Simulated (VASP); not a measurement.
# PtS2 in VASP: notebook

PtS2 is run at these levels: PBE+D3(BJ); tasks: single point.

Everything below comes from runs of VASP 6.6.1. Logs are shortened: lines on timing, memory, paths and dates and some standing lists are left out, and cuts for length are marked.

**1. The cell of the first run**

The cell holds a slab with vacuum, 3 atoms: a = 3.371 Å, b = 3.371 Å, c = 32.000 Å, α = 90.00°, β = 90.00°, γ = 120.00°.

**2. Single point, PBE+D3(BJ)**

File INCAR:

```
ALGO = Normal ; DIPOL = 0.5 0.5 0.500
EDIFF = 1E-6 ; ENCUT = 400
GGA = PE ; GGA_COMPAT = F
IDIPOL = 3 ; ISIF = 2
ISMEAR = 0 ; IVDW = 12
LASPH = T ; LCHARG = F
LDIPOL = T ; LREAL = F
LWAVE = F ; NBANDS = 18
NELM = 120 ; NELMDL = -8
PREC = Accurate ; SIGMA = 0.1
```

File KPOINTS:

```
k-points
0
Gamma
  15 15 1
```

File POSCAR:

```
PtS2
1.0
    3.3710000000      0.0000000000      0.0000000000
   -1.6855000000      2.9193716362      0.0000000000
    0.0000000000      0.0000000000     32.0000000000
Pt S
1 2
Direct
    0.0000000000      0.0000000000      0.5000000000
    0.3333333333      0.6666666667      0.5433281250
    0.3333333333      0.6666666667      0.4566718750
```

Potentials or basis: VASP PAW PBE potentials, release 64 (Pt, S).

Run with:

```sh
$ cat potpaw_PBE.64/Pt/POTCAR potpaw_PBE.64/S/POTCAR > POTCAR
$ mpirun -np 1 vasp_std > vasp.out
```

OUTCAR:

```text
EDIFF = 1E-6
   ENCUT = 400
   GGA = PE
   ISIF = 2
   ISMEAR = 0
   IVDW = 12
   LASPH = T
   LREAL = F
   NELM = 120
   NELMDL = -8
   PREC = Accurate
 IVDW          = 12

 ion  position               nearest neighbor table
   1  0.000  0.000  0.500-   2 2.39   3 2.39   2 2.39   3 2.39   2 2.39   3 2.39
   2  0.333  0.667  0.543-   1 2.39   1 2.39   1 2.39   3 2.77
   3  0.333  0.667  0.457-   1 2.39   1 2.39   1 2.39   2 2.77

  LATTYP: Found a hexagonal cell.
 ALAT       =     3.3710000000
 C/A-ratio  =     9.4927321270

  Lattice vectors:

 A1 = (   3.3710000000,   0.0000000000,   0.0000000000)
 A2 = (  -1.6855000000,   2.9193716362,   0.0000000000)
 A3 = (   0.0000000000,   0.0000000000,  32.0000000000)

Analysis of symmetry for initial positions (statically):
=====================================================================
 Subroutine PRICEL returns:
 Original cell was already a primitive cell.

 Routine SETGRP: Setting up the symmetry group for a
 hexagonal supercell.

 Subroutine GETGRP returns: Found 12 space group operations
 (whereof 12 operations were pure point group operations)
 out of a pool of 24 trial point group operations.

The static configuration has the point symmetry D_3h.

Analysis of symmetry for dynamics (positions and initial velocities):
=====================================================================
 Subroutine PRICEL returns:
 Original cell was already a primitive cell.

 Routine SETGRP: Setting up the symmetry group for a
 hexagonal supercell.

 Subroutine GETGRP returns: Found 12 space group operations
 (whereof 12 operations were pure point group operations)
 out of a pool of 24 trial point group operations.

The dynamic configuration has the point symmetry D_3h.

 Subroutine INISYM returns: Found 12 space group operations
 (whereof 12 operations are pure point group operations),
 and found     1 'primitive' translations

----------------------------------------------------------------------------------------

                                     Primitive cell

  volume of cell :     314.9185

  direct lattice vectors                    reciprocal lattice vectors
     3.371000000  0.000000000  0.000000000     0.296647879  0.171269733  0.000000000
    -1.685500000  2.919371636  0.000000000     0.000000000  0.342539466  0.000000000
     0.000000000  0.000000000 32.000000000     0.000000000  0.000000000  0.031250000

  length of vectors
     3.371000000  3.371000000 32.000000000     0.342539466  0.342539466  0.031250000

  position of ions in fractional coordinates (direct lattice)
     0.000000000  0.000000000  0.500000000
     0.333333333  0.666666667  0.543328125
     0.333333333  0.666666667  0.456671875

  ion indices of the primitive-cell ions
   primitive index   ion index
                 1           1
                 2           2
                 3           3

----------------------------------------------------------------------------------------

 KPOINTS: k-points

Automatic generation of k-mesh.
 Grid dimensions read from file:
 generate k-points for:   15   15    1

 Generating k-lattice:

  Cartesian coordinates                     Fractional coordinates (reciprocal lattice)
     0.019776525  0.011417982  0.000000000     0.066666667  0.000000000  0.000000000
     0.000000000  0.022835964  0.000000000     0.000000000  0.066666667  0.000000000
     0.000000000  0.000000000  0.031250000     0.000000000  0.000000000  1.000000000

  Length of vectors
     0.022835964  0.022835964  0.031250000

  Shift w.r.t. Gamma in fractional coordinates (k-lattice)
     0.000000000  0.000000000  0.000000000

 Subroutine IBZKPT returns following result:
 ===========================================

 Found     27 irreducible k-points:

 Following reciprocal coordinates:
            Coordinates               Weight
  0.000000  0.000000  0.000000      1.000000
  0.066667  0.000000  0.000000      6.000000
  0.133333  0.000000  0.000000      6.000000
  0.200000  0.000000  0.000000      6.000000
  0.266667  0.000000  0.000000      6.000000
  0.333333  0.000000  0.000000      6.000000
[... 16 lines left out ...]
  0.333333  0.200000  0.000000     12.000000
  0.400000  0.200000  0.000000      6.000000
 [... further k-points ...]
   k-points           NKPTS =     27   k-points in BZ     NKDIM =     27   number of bands    NBANDS=     18
   number of dos      NEDOS =    301   number of ions     NIONS =      3
   total plane-waves  NPLWV = 120960
   dimension x,y,z NGX =    24 NGY =   24 NGZ =  210
   dimension x,y,z NGXF=    48 NGYF=   48 NGZF=  420
   ions per type =               1   2
   NGX,Y,Z   is equivalent  to a cutoff of  11.84, 11.84, 10.91 a.u.
   NGXF,Y,Z  is equivalent  to a cutoff of  23.67, 23.67, 21.82 a.u.
 SYSTEM =  unknown system
   PREC   = accura    normal or accurate (medium, high low for compatibility)
   ISTART =      0    job   : 0-new  1-cont  2-samecut
   ICHARG =      2    charge: 1-file 2-atom 10-const
   ISPIN  =      1    spin polarized calculation?
   LNONCOLLINEAR =      F non collinear calculations
   LSORBIT =      F    spin-orbit coupling
   LASPH  =      T    aspherical Exc in radial PAW
   ENCUT  =  400.0 eV  29.40 Ry    5.42 a.u.   5.50  5.50 52.18*2*pi/ulx,y,z
   NELM   =    120;   NELMIN=  2; NELMDL= -8     # of ELM steps
   EDIFF  = 0.1E-05   stopping-criterion for ELM
   LREAL  =      F    real-space projection
   EDIFFG = 0.1E-04   stopping-criterion for IOM
   NSW    =      0    number of steps for IOM
   IBRION =     -1    ionic relax: 0-MD 1-quasi-New 2-CG
   NFREE  =      0    steps in history (QN), initial steepest desc. (CG)
   ISIF   =      2    stress and relaxation
   ISYM   =      2    0-nonsym 1-usesym 2-fastsym
   POTIM  = 0.5000    time-step for ionic-motion
   TEBEG  =    0.0;   TEEND  =   0.0 temperature during run
   PSTRESS=    0.0 pullay stress
   NELECT =      22.0000    total number of electrons
   NUPDOWN=      -1.0000    fix difference up-down
   EMIN   =  10.00;   EMAX   =-10.00  energy-range for DOS
   EFERMI =   0.00;   METHOD = LEGACY
   ISMEAR =     0;   SIGMA  =   0.10  broadening in eV -4-tet -1-fermi 0-gaus
   EFERMI_NEDOS =   21; number of points for ismear=-14 and -15
   IALGO  =     38    algorithm
   IMIX   =      4    mixing-type and parameters
     AMIX     =   0.40;   BMIX     =  1.00
     AMIX_MAG =   1.60;   BMIX_MAG =  1.00
  volume/ion in A,a.u.               =     104.97       708.39
  Fermi-wavevector in a.u.,A,eV,Ry     =   0.674243  1.274134  6.185255  0.454603
  Thomas-Fermi vector in A             =   1.750903
   LORBIT       =      0    0 simple, 1 ext, 2 COOP (PROOUT), +10 PAW based schemes
   GGA     = PE    functional components
   LHFCALC =     F    Hartree Fock is set to
   AEXX    =    0.0000 exact exchange contribution
   IVDW    =    12    specifies the selected vdW correction
   LEPSILON=     F    determine dielectric tensor
   LRPA    =     F    only Hartree local field effects (RPA)
 non-spin polarized calculation
 Gauss-broadening in eV      SIGMA  =   0.10
  energy-cutoff  :      400.00
  volume of cell :      314.92
 maximum number of plane-waves:      5841
 NGX is ok and might be reduce to    24
   NGX = 11   NGY = 11   NGZ =105

 dipolmoment           0.000000      0.000000      0.000000 electrons x Angstroem

 number of electron      21.9999997 magnetization

 dipolmoment           0.000000      0.000000     -0.000000 electrons x Angstroem

 Free energy of the ion-electron system (eV)
  ---------------------------------------------------
  ext. energy  EPLUGINS =         0.00000000
  ---------------------------------------------------
  free energy    TOTEN  =       -13.55449322 eV

  energy without entropy =      -13.54432868  energy(sigma->0) =      -13.54941095

 E-fermi :  -2.9769     XC(G=0):  -2.2350

 val. band max:       -2.9797374636   @ k =   0.0667   0.0667   0.0000
 cond. band min:      -2.9674215934   @ k =   0.2000   0.0000   0.0000
 fundamental gap:      0.0123158702
 Fermi energy:        -2.9768808619

 k-point     1 :       0.0000    0.0000    0.0000
  band No.  band energies     occupation
      1     -18.7051      2.00000
      2     -16.5583      2.00000
      3     -10.1739      2.00000
      4      -8.7955      2.00000
      5      -8.7955      2.00000
      6      -7.9872      2.00000
[... 10 lines left out ...]
     17       2.1719      0.00000
     18       2.4413      0.00000

 k-point     2 :       0.0667    0.0000    0.0000
  band No.  band energies     occupation
      1     -18.6514      2.00000
      2     -16.5399      2.00000
      3     -10.1204      2.00000
      4      -8.8672      2.00000
      5      -8.7391      2.00000
      6      -8.0389      2.00000
[... 10 lines left out ...]
     17       2.2500      0.00000
     18       2.5200      0.00000

 k-point     3 :       0.1333    0.0000    0.0000
  band No.  band energies     occupation
      1     -18.4956      2.00000
      2     -16.4873      2.00000
      3      -9.9810      2.00000
      4      -9.0417      2.00000
      5      -8.5733      2.00000
      6      -8.1784      2.00000
[... 10 lines left out ...]
     17       2.4837      0.00000
     18       2.7535      0.00000

 k-point     4 :       0.2000    0.0000    0.0000
  band No.  band energies     occupation
      1     -18.2540      2.00000
      2     -16.4070      2.00000
      3      -9.8671      2.00000
      4      -9.1695      2.00000
      5      -8.3680      2.00000
      6      -8.3430      2.00000
[... 10 lines left out ...]
     17       2.8685      0.00000
     18       3.1385      0.00000

 k-point     5 :       0.2667    0.0000    0.0000
  band No.  band energies     occupation
      1     -17.9560      2.00000
      2     -16.3105      2.00000
      3      -9.9744      2.00000
      4      -9.0451      2.00000
      5      -8.5671      2.00000
      6      -8.5253      2.00000
[... 10 lines left out ...]
     17       3.3972      0.00000
     18       3.6724      0.00000

 k-point     6 :       0.3333    0.0000    0.0000
  band No.  band energies     occupation
      1     -17.6456      2.00000
      2     -16.2135      2.00000
      3     -10.1930      2.00000
      4      -8.8494      2.00000
      5      -8.7423      2.00000
      6      -8.6938      2.00000
[... 10 lines left out ...]
     17       4.0599      0.00000
     18       4.2064      0.00000

 k-point     7 :       0.4000    0.0000    0.0000
  band No.  band energies     occupation
      1     -17.3816      2.00000
      2     -16.1341      2.00000
      3     -10.3796      2.00000
      4      -8.8707      2.00000
      5      -8.8266      2.00000
      6      -8.8188      2.00000
[... 10 lines left out ...]
     17       4.1595      0.00000
     18       4.7065      0.00000

 k-point     8 :       0.4667    0.0000    0.0000
  band No.  band energies     occupation
      1     -17.2272      2.00000
      2     -16.0891      2.00000
      3     -10.4828      2.00000
      4      -8.9382      2.00000
      5      -8.9011      2.00000
      6      -8.8851      2.00000
[... 10 lines left out ...]
     17       4.6035      0.00000
     18       5.3175      0.00000
[... 229 lines left out ...]
     17       4.5460      0.00000
     18       4.5501      0.00000

 k-point    20 :       0.4000    0.1333    0.0000
  band No.  band energies     occupation
      1     -17.1628      2.00000
      2     -16.0582      2.00000
      3     -10.2903      2.00000
      4      -9.6299      2.00000
      5      -8.8258      2.00000
      6      -8.1146      2.00000
[... 10 lines left out ...]
     17       4.7890      0.00000
     18       4.8405      0.00000

 k-point    21 :       0.2000    0.2000    0.0000
  band No.  band energies     occupation
      1     -17.5729      2.00000
      2     -16.1834      2.00000
      3     -10.0556      2.00000
      4      -9.3179      2.00000
      5      -8.7817      2.00000
      6      -8.1361      2.00000
[... 10 lines left out ...]
     17       4.2671      0.00000
     18       4.5053      0.00000

 k-point    22 :       0.2667    0.2000    0.0000
  band No.  band energies     occupation
      1     -17.3253      2.00000
      2     -16.1025      2.00000
      3     -10.1053      2.00000
      4      -9.6280      2.00000
      5      -8.6242      2.00000
      6      -7.9616      2.00000
[... 10 lines left out ...]
     17       4.2241      0.00000
     18       5.0459      0.00000

 k-point    23 :       0.3333    0.2000    0.0000
  band No.  band energies     occupation
      1     -17.1473      2.00000
      2     -16.0444      2.00000
      3     -10.0960      2.00000
      4      -9.8363      2.00000
      5      -8.6858      2.00000
      6      -7.7833      2.00000
[... 10 lines left out ...]
     17       4.8004      0.00000
     18       5.2132      0.00000

 k-point    24 :       0.4000    0.2000    0.0000
  band No.  band energies     occupation
      1     -17.0822      2.00000
      2     -16.0232      2.00000
      3     -10.0771      2.00000
      4      -9.9096      2.00000
      5      -8.7664      2.00000
      6      -7.6990      2.00000
[... 10 lines left out ...]
     17       5.1174      0.00000
     18       5.2465      0.00000

 [... further k-points ...]

------------------------ aborting loop because EDIFF is reached ----------------------------------------

 vacuum level on the upper side and lower side of the slab       (xc-potential included)        -0.008        -0.008

 Edisp (eV)   -0.88912

 E8    (eV) :    -0.3815

  FORCE on cell =-STRESS in cart. coord.  units (eV):
  Direction    XX          YY          ZZ          XY          YZ          ZX
  --------------------------------------------------------------------------------------
  -------------------------------------------------------------------------------------
  Total       2.46402     2.46402     2.20863     0.00000     0.00000     0.00000
  in kB      12.53595    12.53595    11.23661     0.00000     0.00000     0.00000
  external pressure =       12.10 kB  Pullay stress =        0.00 kB

 VOLUME and BASIS-vectors are now :
 -----------------------------------------------------------------------------
  energy-cutoff  :      400.00
  volume of cell :      314.92
      direct lattice vectors                 reciprocal lattice vectors
     3.371000000  0.000000000  0.000000000     0.296647879  0.171269733  0.000000000
    -1.685500000  2.919371636  0.000000000     0.000000000  0.342539466  0.000000000
     0.000000000  0.000000000 32.000000000     0.000000000  0.000000000  0.031250000

 POSITION                                       TOTAL-FORCE (eV/Angst)
 -----------------------------------------------------------------------------------
      0.00000      0.00000     16.00000         0.000000     -0.000000      0.000000
     -0.00000      1.94625     17.38650        -0.000000      0.000000      0.807231
     -0.00000      1.94625     14.61350        -0.000000     -0.000000     -0.807231
 -----------------------------------------------------------------------------------
    total drift:                                0.000000     -0.000000     -0.000000

  FREE ENERGIE OF THE ION-ELECTRON SYSTEM (eV)
  ---------------------------------------------------
  free  energy   TOTEN  =       -14.4436110322 eV

  energy  without entropy=      -14.4334464891  energy(sigma->0) =      -14.43852876

 vacuum level on the upper side and lower side of the slab         2.124         2.124
```

It took 3.1 min on 1 thread of Intel Xeon (Emerald Rapids), shared host; peak memory 0.38 GiB.

What came out:

| Item | Value |
| --- | --- |
| Free energy | -14.4436 eV |
| Largest force | 0.807 eV/Å |
| Band gap on the k mesh | zero (bands 11 and 12 overlap by 0.72 eV) |
| Dispersion energy per atom | -0.296 eV |

Forces on the atoms (eV/Å):
```
Pt   0.000  0.000  0.000
S    0.000  0.000  0.807
S    0.000  0.000 -0.807
```

Caveat: spin-orbit coupling is left out, which moves the levels of the heavy elements.

**3. Single point, PBE+D3(BJ)**

This run uses another cell than the first one.

File INCAR:

```
SYSTEM = PtS2
PREC = Accurate ; ENCUT = 400
EDIFF = 1E-6 ; ISMEAR = 0
SIGMA = 0.1 ; LREAL = .False.
LASPH = .True. ; NELM = 120
ALGO = Normal ; ISIF = 2
LWAVE = .False. ; LCHARG = .True.
LDIPOL = .True. ; IDIPOL = 3
DIPOL = 0.5 0.5 0.500 ; GGA = PE
IVDW = 12 ; LELF = .True.
LVHAR = .True. ; LVACPOTAV = .True.
NBANDS = 18 ; GGA_COMPAT = .False.
NELMDL = -8
```

File KPOINTS:

```
Automatic mesh
0
Gamma
  15 15 1
  0 0 0
```

File POSCAR:

```
PtS2
1.0
    3.2570000000      0.0000000000      0.0000000000
   -1.6285000000      2.8206447401      0.0000000000
    0.0000000000      0.0000000000     32.0000000000
Pt S
1 2
Direct
    0.0000000000      0.0000000000      0.5000000000
    0.3333333333      0.6666666667      0.5433281250
    0.3333333333      0.6666666667      0.4566718750
```

Potentials or basis: VASP PAW PBE potentials, release 64 (Pt, S).

Run with:

```sh
$ cat potpaw_PBE.64/Pt/POTCAR potpaw_PBE.64/S/POTCAR > POTCAR
$ mpirun -np 1 vasp_std > vasp.out
```

It took 3.3 min on 1 thread of Intel Xeon 8481C, shared host; peak memory 0.38 GiB.

Results (log left out):

| Property | Result |
| --- | --- |
| Free energy | -14.1317 eV |
| Largest force | 1.965 eV/Å |
| Band gap on the k mesh | zero (bands 11 and 12 overlap by 0.88 eV) |
| Dispersion energy per atom | -0.319 eV |

Forces on the atoms (eV/Å):
```
Pt   0.000  0.000  0.000
S    0.000  0.000  1.965
S    0.000  0.000 -1.965
```

Levels at points of the mesh, in eV from the Fermi level:
```csv
k point,band 9,band 10,band 11,band 12,band 13,band 14
"(0.00, 0.00, 0.00)",-2.36,0.46,0.46,0.95,0.95,3.67
```

Caveat: spin-orbit coupling is left out, which moves the levels of the heavy elements.

**4. Single point, PBE+D3(BJ)**

This run uses another cell than the first one.

File INCAR:

```
PREC = Accurate ; ENCUT = 400
EDIFF = 1E-6 ; ISMEAR = 0
SIGMA = 0.1 ; LREAL = False
LASPH = True ; NELM = 120
ALGO = Normal ; ISIF = 2
LWAVE = False ; LCHARG = False
LDIPOL = True ; IDIPOL = 3
DIPOL = 0.5 0.5 0.500 ; GGA = PE
IVDW = 12 ; NBANDS = 18
GGA_COMPAT = False ; NELMDL = -8
```

File KPOINTS:

```
regular mesh
0
Gamma
  15 15 1
```

File POSCAR:

```
PtS2
1.0
    3.5430000000      0.0000000000      0.0000000000
   -1.7715000000      3.0683280056      0.0000000000
    0.0000000000      0.0000000000     32.0000000000
Pt S
1 2
Direct
    0.0000000000      0.0000000000      0.5000000000
    0.3333333333      0.6666666667      0.5442968750
    0.3333333333      0.6666666667      0.4557031250
```

Run with:

```sh
$ cat potpaw_PBE.64/Pt/POTCAR potpaw_PBE.64/S/POTCAR > POTCAR
$ mpirun -np 1 vasp_std > vasp.out
```

Run time: 2 min. Hardware: 1 thread of Intel Xeon 8481C, shared host; peak memory 0.4 GiB.

It converged, with:

* Free energy: -14.4001 eV
* Largest force: 0.752 eV/Å
* Band gap on the k mesh: zero (bands 11 and 12 overlap by 0.54 eV)
* Dispersion energy per atom: -0.265 eV

Forces in eV/Å, atoms in the order of the input:
```
Pt   0.000  0.000  0.000
S    0.000  0.000 -0.752
S    0.000  0.000  0.752
```

Levels at points of the mesh, in eV from the Fermi level:
```csv
k point,band 7,band 8,band 9,band 10,band 11,band 12,band 13,band 14,band 15,band 16
"(0.00, 0.00, 0.00)",-4.31,-2.27,-1.49,0.29,0.29,0.63,0.63,2.97,4.83,4.85
```

Caveat: spin-orbit coupling is left out, which moves the levels of the heavy elements.

**5. The runs side by side**

| cell | gap on the mesh (eV) | largest force (eV/Å) |
| --- | --- | --- |
| a = 3.371, b = 3.371, c = 32.000 Å, angles 90.0, 90.0, 120.0°, 3 atoms, atomic positions A | none | 0.81 |
| a = 3.257, b = 3.257, c = 32.000 Å, angles 90.0, 90.0, 120.0°, 3 atoms, atomic positions A | none | 1.96 |
| a = 3.543, b = 3.543, c = 32.000 Å, angles 90.0, 90.0, 120.0°, 3 atoms, atomic positions B | none | 0.75 |

Alike in all rows: task single point; level PBE+D3(BJ); potentials or basis VASP PAW PBE potentials, release 64 (Pt, S); no spin polarisation; k mesh 15 × 15 × 1; cutoff (eV) 400; smearing gaussian 0.1 eV.

Caveats: spin-orbit coupling is left out, which moves the levels of the heavy elements.

Total energies depend on the potentials used, so only differences within one code and one set of settings carry meaning.

The gap in the log of VASP goes by the Fermi energy; the results here count the filled bands.